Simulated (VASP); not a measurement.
A run of VASP 6.6.1 is set up as follows.

File INCAR:

```
SYSTEM = WS2
  PREC = Accurate
  ENCUT = 400
  EDIFF = 1E-6
  ISMEAR = -1
  SIGMA = 0.05
  LREAL = .False.
  LASPH = .True.
  NELM = 120
  ALGO = Normal
  ISIF = 2
  LWAVE = .False.
  LCHARG = .False.
  GGA = PE
  NBANDS = 20
  GGA_COMPAT = .False.
  NELMDL = -8
```

File KPOINTS:

```
regular mesh
0
Gamma
  12 12 1
  0 0 0
```

Contents of POSCAR:

```
WS2
1.0
    3.1835163552      0.0000000000      0.0000000000
   -1.5917581776      2.7570060369      0.0000000000
    0.0000000000      0.0000000000     18.1189236213
W S
1 2
Direct
    0.0000000000      0.0000000000      0.5000000000
    0.3333333300      0.6666666700      0.5860681300
    0.3333333300      0.6666666700      0.4139318700
```

Potentials or basis: VASP PAW PBE potentials, release 64 (W_sv, S).

The run is started by

```bash
$ cat potpaw_PBE.64/W_sv/POTCAR potpaw_PBE.64/S/POTCAR > POTCAR
$ mpirun -np 1 vasp_std > vasp.out
```

**Question.** Predict the band gap on the k mesh.

**Answer.** 1.80 eV.

**Question.** Estimate the largest force.

**Answer.** 0.264 eV/Å.

Forces in eV/Å, atoms in the order of the input:
```
W    0.000  0.000  0.000
S    0.000  0.000  0.264
S    0.000  0.000 -0.264
```

Caveat: there is no dipole correction, which matters where the two faces differ; spin-orbit coupling is left out, which moves the levels of the heavy elements.

Time and hardware: the PBE single point behind this (3 atoms in its input) took 57 s (wall time) on one MPI rank of Intel Xeon 8481C. The host was shared with other jobs, which can slow a run.
